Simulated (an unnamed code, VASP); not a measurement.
**TiAl3: VASP beside the unnamed code**

The input INCAR:

```
PREC = Accurate ; ENCUT = 520
EDIFF = 1E-7 ; ISMEAR = 0
SIGMA = 0.15 ; LREAL = False
LASPH = True ; NELM = 80
ALGO = Fast ; ISIF = 2
LWAVE = False ; LCHARG = False
GGA = PS ; NBANDS = 31
```

KPOINTS

```
Automatic mesh
0
Gamma
  12 12 6
```

POSCAR

```
TiAl3
1.0
    3.9483448101      0.0000000000      0.0000000000
    0.0000000000      3.9483448101      0.0000000000
    0.0000000000      0.0000000000      7.8966896202
Ti Al
2 6
Direct
    0.0000000000      0.0000000000      0.0000000000
    0.0000000000      0.0000000000      0.5000000000
    0.5000000000      0.5000000000      0.5000000000
    0.5000000000      0.5000000000      0.0000000000
    0.5000000000      0.0000000000      0.2500000000
    0.5000000000      0.0000000000      0.7500000000
    0.0000000000      0.5000000000      0.2500000000
    0.0000000000      0.5000000000      0.7500000000
```

Input for the unnamed code:

```yaml
crystal:
  lattice:
    - [3.9483448101, 0.0, 0.0]
    - [0.0, 3.9483448101, 0.0]
    - [0.0, 0.0, 7.8966896202]
  atoms:
    - { symbol: Ti, position: [0.0, 0.0, 0.0] }
    - { symbol: Ti, position: [0.0, 0.0, 0.5] }
    - { symbol: Al, position: [0.5, 0.5, 0.5] }
    - { symbol: Al, position: [0.5, 0.5, 0.0] }
    - { symbol: Al, position: [0.5, 0.0, 0.25] }
    - { symbol: Al, position: [0.5, 0.0, 0.75] }
    - { symbol: Al, position: [0.0, 0.5, 0.25] }
    - { symbol: Al, position: [0.0, 0.5, 0.75] }
basis:
  ecutwfc: 420
kpoints:
  mp_grid: { grid: [12, 12, 6] }
hamiltonian:
  xc: pbesol
scf:
  occupations: { method: gaussian, width: 0.15 }
output:
  forces: true
  stress: true
  eigenvalues: true
```

Alike in both runs: task single point; functional PBEsol; k mesh 12 × 12 × 6; occupations gaussian, width 0.15 eV; no spin polarisation.

|  | VASP | unnamed code |
| --- | --- | --- |
| version | VASP 6.6.1 | unnamed code |
| potentials or method | VASP PAW PBE potentials, release 64 (Ti_sv, Al) | scalar-relativistic, plane waves, PAW |
| plane-wave cutoff (eV) | 520 | 420 |
| valence electrons in the cell | 42 | 42 |

VASP gave:

```
gap on the k mesh at the Fermi level (eV) : none
pressure (GPa)                            : 0.1
```

Question: Which values does the unnamed code return?

Answer: gap on the k mesh at the Fermi level (eV): none; pressure (GPa): 0.0.

VASP's potentials were made for PBE, not for PBEsol. A gap of «none» marks a metal or a gap that the smearing closes.

Cost of the runs:

|  | VASP | unnamed code |
| --- | --- | --- |
| wall time | not given | 9 s |
| run on | 1 core | 2 threads |
| processor | Intel Xeon Platinum 8259CL (Skylake/Cascade Lake) | Arm Neoverse V2 |
| launch command | `mpirun -np 1 vasp_std > vasp.out` | `dft run input.yaml --threads 2 --pin off --max-ram 5120MiB --backend cpu --events-out ev --progress --plain --runs-dir out` |

Each run was timed once on a host shared with other jobs, which can slow it. A time includes anything else that the run computed. The unnamed code was a development build.
